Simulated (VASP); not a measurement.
# Mg5Te3 (I4/mmm) in VASP: a series of runs, part 2 of 2

VASP 6.6.1. The steps go on from the part before.

### 3 Single point, PBE

This run uses another cell than the first one, of 24.88 Å³/atom.

INCAR

```
SYSTEM = Mg5Te3
PREC = Accurate
ENCUT = 600
EDIFF = 1E-6
ISMEAR = 0
SIGMA = 0.2
LREAL = .FALSE.
LASPH = .TRUE.
NELM = 120
ALGO = Normal
ISIF = 2
LWAVE = .FALSE.
LCHARG = .FALSE.
GGA = PE
NBANDS = 24
GGA_COMPAT = .FALSE.
```

KPOINTS

```
regular mesh
0
G
  3 3 3
  0 0 0
```

POSCAR

```
Mg5Te3
1.0
   -3.4576605070      3.4576605070      4.1618645372
    3.4576605070     -3.4576605070      4.1618645372
    3.4576605070      3.4576605070     -4.1618645372
Mg Te
5 3
Direct
    0.5000000000      0.5000000000      0.5000000000
    0.0000000000      0.0000000000      0.5000000000
    0.5000000000      0.0000000000      0.0000000000
    0.0000000000      0.5000000000      0.0000000000
    0.0000000000      0.0000000000      0.0000000000
    0.5000000000      0.0000000000      0.5000000000
    0.0000000000      0.5000000000      0.5000000000
    0.5000000000      0.5000000000      0.0000000000
```

Potentials or basis: VASP PAW PBE potentials, release 64 (Mg, Te).

Command:

```console
$ cat potpaw_PBE.64/Mg/POTCAR potpaw_PBE.64/Te/POTCAR > POTCAR
$ mpirun -np 1 vasp_std > vasp.out
```

OUTCAR:

```text
SYSTEM = Mg5Te3
   PREC = Accurate
   ENCUT = 600
   EDIFF = 1E-6
   ISMEAR = 0
   LREAL = .FALSE.
   LASPH = .TRUE.
   NELM = 120
   ISIF = 2
   GGA = PE

 ion  position               nearest neighbor table
   1  0.500  0.500  0.500-   5 3.21   6 3.21   7 3.21   8 3.21   8 3.21   6 3.21   7 3.21   5 3.21
                             3 3.46   3 3.46   4 3.46   4 3.46
   2  0.000  0.000  0.500-   5 3.21   6 3.21   7 3.21   8 3.21   5 3.21   7 3.21   6 3.21   8 3.21
                             4 3.46   3 3.46   3 3.46   4 3.46
   3  0.500  0.000  0.000-   5 3.21   6 3.21   7 3.21   8 3.21   6 3.21   8 3.21   5 3.21   7 3.21
                             1 3.46   1 3.46   2 3.46   2 3.46
   4  0.000  0.500  0.000-   5 3.21   6 3.21   7 3.21   8 3.21   7 3.21   5 3.21   8 3.21   6 3.21
                             2 3.46   1 3.46   1 3.46   2 3.46
   5  0.000  0.000  0.000-   1 3.21   2 3.21   3 3.21   4 3.21   2 3.21   4 3.21   3 3.21   1 3.21
                             7 3.46   6 3.46   6 3.46   7 3.46
   6  0.500  0.000  0.500-   1 3.21   2 3.21   3 3.21   4 3.21   3 3.21   1 3.21   2 3.21   4 3.21
                             8 3.46   5 3.46   5 3.46   8 3.46
   7  0.000  0.500  0.500-   1 3.21   2 3.21   3 3.21   4 3.21   4 3.21   2 3.21   1 3.21   3 3.21
[... 193 lines left out ...]
      3      -5.4126      2.00000
      4      -0.0211      2.00000
      5      -0.0211      2.00000
      6       0.5268      2.00000
[... 151 lines left out ...]
     23       9.3553      0.00000
     24       9.3877      0.00000

------------------------ aborting loop because EDIFF is reached ----------------------------------------

  FORCE on cell =-STRESS in cart. coord.  units (eV):
  Direction    XX          YY          ZZ          XY          YZ          ZX
  --------------------------------------------------------------------------------------
  -------------------------------------------------------------------------------------
  Total        0.3642591      0.3642591     -0.2249277      0.0000000      0.0000000      0.0000000
  in kB        2.9323001      2.9323001     -1.8106765      0.0000000      0.0000000      0.0000000
  external PRESSURE =       1.3513079 kB  Pullay stress =       0.0000000 kB

 VOLUME and BASIS-vectors are now :
 -----------------------------------------------------------------------------
  energy-cutoff  :      600.00
  volume of cell :      199.03
      direct lattice vectors                 reciprocal lattice vectors
    -3.457660507  3.457660507  4.161864537     0.000000000  0.144606447  0.120138461
     3.457660507 -3.457660507  4.161864537     0.144606447  0.000000000  0.120138461
     3.457660507  3.457660507 -4.161864537     0.144606447  0.144606447  0.000000000

 POSITION                                       TOTAL-FORCE (eV/Angst)
 -----------------------------------------------------------------------------------
      1.72883      1.72883      2.08093        -0.000000     -0.000000      0.000000
      1.72883      1.72883     -2.08093         0.000000      0.000000      0.000000
     -1.72883      1.72883      2.08093         0.000000      0.000000     -0.000000
      1.72883     -1.72883      2.08093        -0.000000     -0.000000      0.000000
      0.00000      0.00000      0.00000        -0.000000     -0.000000     -0.000000
      0.00000      3.45766      0.00000         0.000000      0.000000     -0.000000
      3.45766      0.00000      0.00000        -0.000000     -0.000000      0.000000
      0.00000      0.00000      4.16186         0.000000     -0.000000     -0.000000
 -----------------------------------------------------------------------------------
    total drift:                                0.000000      0.000000     -0.000000

  FREE ENERGIE OF THE ION-ELECTRON SYSTEM (eV)
  ---------------------------------------------------
  free  energy   TOTEN  =       -18.4336561869 eV

  energy  without entropy=      -18.3548501780  energy(sigma->0) =      -18.39425318
```

OSZICAR:

```text
N       E                     dE             d eps       ncg     rms          rms(c)
DAV:   1     0.912475075177E+02    0.91248E+02   -0.10213E+04   288   0.101E+03
DAV:   2    -0.107001851816E+02   -0.10195E+03   -0.96660E+02   376   0.134E+02
DAV:   3    -0.185721032086E+02   -0.78719E+01   -0.77871E+01   368   0.369E+01
DAV:   4    -0.187189307573E+02   -0.14683E+00   -0.14674E+00   352   0.568E+00
DAV:   5    -0.187219699326E+02   -0.30392E-02   -0.30390E-02   400   0.884E-01    0.107E+01
DAV:   6    -0.184851657267E+02    0.23680E+00   -0.35856E-01   328   0.205E+00    0.693E+00
DAV:   7    -0.184382789140E+02    0.46887E-01   -0.10812E-01   360   0.121E+00    0.154E+00
DAV:   8    -0.184342650977E+02    0.40138E-02   -0.69989E-03   360   0.359E-01    0.256E-01
DAV:   9    -0.184337075961E+02    0.55750E-03   -0.10628E-03   352   0.141E-01    0.758E-02
DAV:  10    -0.184336673509E+02    0.40245E-04   -0.23283E-04   360   0.598E-02    0.671E-02
DAV:  11    -0.184336596069E+02    0.77439E-05   -0.21378E-05   392   0.203E-02    0.306E-02
DAV:  12    -0.184336568675E+02    0.27394E-05   -0.47113E-06   352   0.106E-02    0.124E-02
DAV:  13    -0.184336561869E+02    0.68057E-06   -0.35002E-07   240   0.270E-03
   1 F= -.18433656E+02 E0= -.18394253E+02  d E =-.788060E-01
```

Run time: 64 s. Hardware: 1 thread of Intel Xeon 8481C, shared host; peak memory 0.38 GiB.

What came out:

```
Free energy            : -18.4337 eV
Pressure               : 0.1 GPa
Band gap on the k mesh : zero (bands 14 and 15 overlap by 0.43 eV)
```

Caveat: the k points lie up to 0.39 Å⁻¹ apart; semilocal functionals underestimate gaps, and a narrow one can read as zero; spin-orbit coupling is left out, which moves the levels of the heavy elements.
